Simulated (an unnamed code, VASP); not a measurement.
## One calculation of InSb, two programs

Contents of INCAR:

```
  ALGO = Normal
  EDIFF = 1E-6
  ENCUT = 520
  GGA = PE
  ISIF = 2
  ISMEAR = 0
  IVDW = 12
  LASPH = T
  LCHARG = F
  LREAL = F
  LWAVE = F
  NBANDS = 16
  NELM = 60
  PREC = Accurate
  SIGMA = 0.15
```

The input KPOINTS:

```
k-points
0
Gamma
  14 14 14
```

The input POSCAR:

```
InSb
1.0
    3.9347886632      0.7444194768      0.7444194768
    0.7444194768      3.9347886632      0.7444194768
    0.7444194768      0.7444194768      3.9347886632
In Sb
1 1
Direct
    0.0000000000      0.0000000000      0.0000000000
    0.5000000000      0.5000000000      0.5000000000
```

Input for the unnamed code:

```yaml
crystal:
  lattice:
    - [3.9347886632, 0.7444194768, 0.7444194768]
    - [0.7444194768, 3.9347886632, 0.7444194768]
    - [0.7444194768, 0.7444194768, 3.9347886632]
  atoms:
    - { symbol: In, position: [0.0, 0.0, 0.0] }
    - { symbol: Sb, position: [0.5, 0.5, 0.5] }
basis:
  ecutwfc: 420
kpoints:
  mp_grid: { grid: [14, 14, 14] }
hamiltonian:
  xc: pbe
  dispersion: d3bj
scf:
  occupations: { method: gaussian, width: 0.15 }
output:
  forces: true
  stress: true
  eigenvalues: true
```

Alike in both runs: task single point; functional PBE; dispersion D3(BJ); k mesh 14 × 14 × 14; occupations gaussian, width 0.15 eV; no spin polarisation.

```csv
,VASP,unnamed code
version,VASP 6.6.1,unnamed code
potentials or method,"VASP PAW PBE potentials, release 64 (In_d, Sb)","scalar-relativistic, plane waves, PAW"
plane-wave cutoff (eV),520,420
valence electrons in the cell,18,28
```

```csv
,VASP,unnamed code,unnamed code less VASP
gap on the k mesh at the Fermi level (eV),none,none,-
pressure (GPa),0.0,0.0,+0.03
"traceless stress, the component that is largest in VASP (GPa)",1.10,1.10,+0.004
```

A gap of «none» marks a metal or a gap that the smearing closes. VASP's potentials hold 18 valence electrons a cell and the unnamed code's 28, so a difference there can come from the potentials and not from the codes.

Neither program's run includes spin-orbit coupling.

Cost of the runs:

- unnamed code: 14 s of wall time on 1 thread of an Intel Xeon at 2.7 GHz, started by `dft run input.yaml --threads 1 --pin off --max-ram 2560MiB --backend cpu --events-out ev --progress --plain --runs-dir out`.

Each time is that of a single run on a host shared with other jobs, which can slow it. A run may also have computed things that aren't shown. The unnamed code was a development build.
